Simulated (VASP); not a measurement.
MnS:

```
CELL_PARAMETERS angstrom
0.00000 2.60450 2.60450
2.60450 0.00000 2.60450
2.60450 2.60450 0.00000
ATOMIC_POSITIONS crystal
Mn 0.00000 0.00000 0.00000
S 0.50000 0.50000 0.50000
```

| Item | Value |
| --- | --- |
| Program | VASP 6.6.1 |
| Task | relaxation of cell and atoms |
| Functional | LDA |
| Potentials or basis | VASP PAW LDA potentials, release 64 (Mn_sv, S) |
| Cutoff | 680 eV |
| k mesh | 9 × 9 × 9 |
| Occupations | fermi-dirac, width 0.05 eV |
| Spin | collinear spin, ferromagnetic start |
| Starting moments | [4.0, 0.0] μB |
| Hubbard terms | Mn d U = 5.0 eV |

At the start: pressure -2.7 GPa; volume 17.67 Å³/atom.

Task: How do energy, volume and symmetry change on relaxing?

Result: Over 3 steps the energy falls by 4.6 meV/atom and the volume is 17.14 Å³/atom (-3.0 %); space group Fm-3m (No. 225, to 0.1 Å) before and after; moment 5.00 μB per cell.

Step by step:
```csv
step,energy change (eV),largest force (eV/Å),pressure (GPa),volume (Å³)
1,0.0000,0.0000,-2.72,35.33
2,-0.0073,0.0000,1.30,33.82
3,-0.0091,0.0000,0.00,34.28
```

Final structure:
```cif
data_structure
_symmetry_space_group_name_H-M 'P 1'
_symmetry_Int_Tables_number 1
_cell_length_a 3.6464
_cell_length_b 3.6464
_cell_length_c 3.6464
_cell_angle_alpha 60.000
_cell_angle_beta 60.000
_cell_angle_gamma 60.000
_cell_volume 34.28
loop_
_atom_site_label
_atom_site_type_symbol
_atom_site_fract_x
_atom_site_fract_y
_atom_site_fract_z
_atom_site_occupancy
Mn1 Mn 0.00000 0.00000 0.00000 1
S1 S 0.50000 0.50000 0.50000 1
```

Caveat: a cell with one magnetic atom can't hold antiferromagnetic order, which such compounds often take.

The LDA+U cell relaxation behind this (2 atoms in its input) took 72 s (wall time) on one MPI rank of Intel Xeon 6975P-C (Granite Rapids). The command was `mpirun -np 1 vasp_std > vasp.out`. The host was shared, so the time is rough.
